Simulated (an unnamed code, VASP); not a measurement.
# AgCl in VASP and in the unnamed code

Contents of INCAR:

```
SYSTEM = AgCl
  PREC = Accurate
  ENCUT = 520
  EDIFF = 1E-8
  ISMEAR = -1
  SIGMA = 0.03
  LREAL = .False.
  LASPH = .True.
  NELM = 100
  ALGO = Normal
  ISIF = 2
  LWAVE = .False.
  LCHARG = .False.
  GGA = PE
  LEFG = .True.
  NBANDS = 26
```

File KPOINTS:

```
regular mesh
0
Gamma
  9 9 8
  0 0 0
```

File POSCAR:

```
AgCl
1.0
    1.8327171557     -5.4431635047      0.0000000000
    1.8327171557      5.4431635047      0.0000000000
    0.0000000000      0.0000000000      3.8439324781
Ag Cl
2 2
Direct
    0.3965554000      0.6034446000      0.7500000000
    0.6034446000      0.3965554000      0.2500000000
    0.8654487300      0.1345512700      0.2500000000
    0.1345512700      0.8654487300      0.7500000000
```

Input for the unnamed code:

```yaml
crystal:
  lattice:
    - [1.8327171557, -5.4431635047, 0.0]
    - [1.8327171557, 5.4431635047, 0.0]
    - [0.0, 0.0, 3.8439324781]
  atoms:
    - { symbol: Ag, position: [0.3965554, 0.6034446, 0.75] }
    - { symbol: Ag, position: [0.6034446, 0.3965554, 0.25] }
    - { symbol: Cl, position: [0.86544873, 0.13455127, 0.25] }
    - { symbol: Cl, position: [0.13455127, 0.86544873, 0.75] }
kpoints:
  mp_grid: { grid: [9, 9, 8] }
scf:
  occupations: { method: fermi_dirac, width: 0.03 }
hamiltonian:
  xc: pbe
  pseudopotentials: { kind: paw }
output:
  forces: true
  stress: true
  eigenvalues: true
  efg: { contact_densities: true }
```

Change from the starting cell: volume scaled by 0.94, PAW files.

Alike in both runs: task electric field gradients; functional PBE; k mesh 9 × 9 × 8; occupations fermi-dirac, width 0.03 eV; no spin polarisation.

|  | VASP | unnamed code |
| --- | --- | --- |
| version | VASP 6.6.1 | unnamed code |
| potentials or method | VASP PAW PBE potentials, release 64 (Ag, Cl) | PAW with the unnamed code's default frozen-core files, scalar-relativistic |
| plane-wave cutoff (eV) | 520 | 420 |
| valence electrons in the cell | 36 | 52 |

```csv
,VASP,unnamed code,unnamed code less VASP
pressure (GPa),5.5,5.7,+0.17
"traceless stress, the component that is largest in VASP (GPa)",-0.77,-0.82,-0.051
rms of the force components (eV/Å),0.025,0.026,+0.0017
size of Vzz on the site where it differs most (V/Å²),56.3,53.4,-2.90
```

Atom by atom the forces differ by 0.002 eV/Å (rms over components). The functional is the same, so the differences come from potentials, cutoffs and numerics. VASP's potentials hold 36 valence electrons a cell and the unnamed code's 52, so a difference there can come from the potentials and not from the codes.

Cost of the runs:

- unnamed code: 13 s of wall time on 1 thread of an Intel Xeon Platinum 8488C (Sapphire Rapids), started by `dft run input.yaml --threads 1 --pin off --max-ram 6144MiB --backend cpu --events-out ev --progress --plain --runs-dir out`.

Each time is that of a single run on a host shared with other jobs, which can slow it. A time includes anything else that the run computed. The unnamed code was a development build. These times show the scale of the cost.
